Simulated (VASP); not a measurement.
A run of VASP 6.6.1 is set up as follows.

The input INCAR:

```
SYSTEM = Al7N
PREC     = Accurate       ! precision mode
ENCUT    = 600            ! plane-wave cutoff, eV
EDIFF    = 1E-6           ! SCF threshold, eV
ISMEAR   = 0              ! smearing method
SIGMA    = 0.2            ! smearing width, eV
LREAL    = .False.        ! projectors in reciprocal space
LASPH    = .True.         ! aspherical terms in the spheres
NELM     = 120            ! most SCF steps
ALGO     = Normal         ! electronic algorithm
ISIF     = 2              ! what is computed and relaxed
LWAVE    = .False.        ! write WAVECAR
LCHARG   = .False.        ! write CHGCAR
GGA      = PE             ! functional
NBANDS   = 23             ! bands
GGA_COMPAT= .False.
```

The input KPOINTS:

```
regular mesh
0
Gamma
  3 3 4
  0 0 0
```

Contents of POSCAR:

```
Al7N
1.0
    5.7237834849      0.0000000000      0.0000000000
   -2.8618917424      4.9569419037      0.0000000000
    0.0000000000      0.0000000000      4.7045354454
Al N
7 1
Direct
    0.6711017740      0.0000000000      0.0000000000
    0.0000000000      0.6711017740      0.0000000000
    0.3288982260      0.3288982260      0.0000000000
    0.4731772146      0.0000000000      0.5000000000
    0.0000000000      0.4731772146      0.5000000000
    0.5268227854      0.5268227854      0.5000000000
    0.0000000000      0.0000000000      0.5000000000
    0.0000000000      0.0000000000      0.0000000000
```

Potentials or basis: VASP PAW PBE potentials, release 64 (Al, N).

The run is started by

```sh
$ cat potpaw_PBE.64/Al/POTCAR potpaw_PBE.64/N/POTCAR > POTCAR
$ mpirun -np 1 vasp_std > vasp.out
```

(1) Estimate the pressure.

(2) Estimate the largest force.

Answers

(1) 0.1 GPa.

(2) 0.043 eV/Å.

Caveat: the k points lie up to 0.42 Å⁻¹ apart, too coarse for converged energies and pressures of a metal.

Run time: the PBE single point behind this (8 atoms in its input) needed 66 s of wall time on one MPI rank of Intel Xeon 8481C. The host was shared, so the time is rough.
